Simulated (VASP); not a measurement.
# BeH4: single point with PBE

Crystal: BeH4.

```
Be H
1.0
     2.50646    0.00000    0.00000
     0.00000    2.50646    0.00000
     0.00000    0.00000    4.88449
Be H
1 4
Direct
  0.50000 0.50000 0.50000
  0.00000 0.50000 0.69499
  0.50000 0.00000 0.69499
  0.00000 0.50000 0.30501
  0.50000 0.00000 0.30501
```

The cell was generated, and may not be a known phase.

- Program: VASP 6.6.1
- Task: single point
- Functional: PBE
- Potentials or basis: VASP PAW PBE potentials, release 64 (Be, H)
- Cutoff: 520 eV
- k mesh: 16 × 16 × 8
- Occupations: gaussian, width 0.1 eV
- Spin: no spin polarisation
- Dipole correction: no
- Further INCAR settings: ALGO = Normal; EDIFF = 1e-06; NBANDS = 11

```json
{
  "Pressure": "-0.1 GPa",
  "Largest force": "0.005 eV/Å",
  "Band gap on the k mesh": "zero (bands 3 and 4 overlap by 6.22 eV)"
}
```

Forces on the atoms (eV/Å):
```
Be   0.000  0.000  0.000
H    0.000  0.000  0.005
H    0.000  0.000  0.005
H    0.000  0.000 -0.005
H    0.000  0.000 -0.005
```

Levels at points of the mesh, in eV from the Fermi level:
```tsv
k point	band 1	band 2	band 3	band 4	band 5	band 6
(0.00, 0.00, 0.00)	-11.50	-7.66	2.19	4.19	7.71	9.40
(0.50, 0.00, 0.00)	-7.04	-6.18	-2.98	-1.28	7.08	8.13
(0.50, 0.50, 0.00)	-4.59	-4.59	0.95	0.95	4.16	5.11
(0.00, 0.00, 0.50)	-11.28	-8.26	4.29	5.91	6.87	7.47
(0.50, 0.00, 0.50)	-6.91	-5.97	-3.46	-1.93	10.79	11.29
(0.50, 0.50, 0.50)	-4.48	-4.48	0.53	0.53	4.55	4.67
```

Wall time 67 s on 1 thread of Intel(R) Xeon(R) Processor (Emerald Rapids) (shared host), peak memory 0.19 GiB.
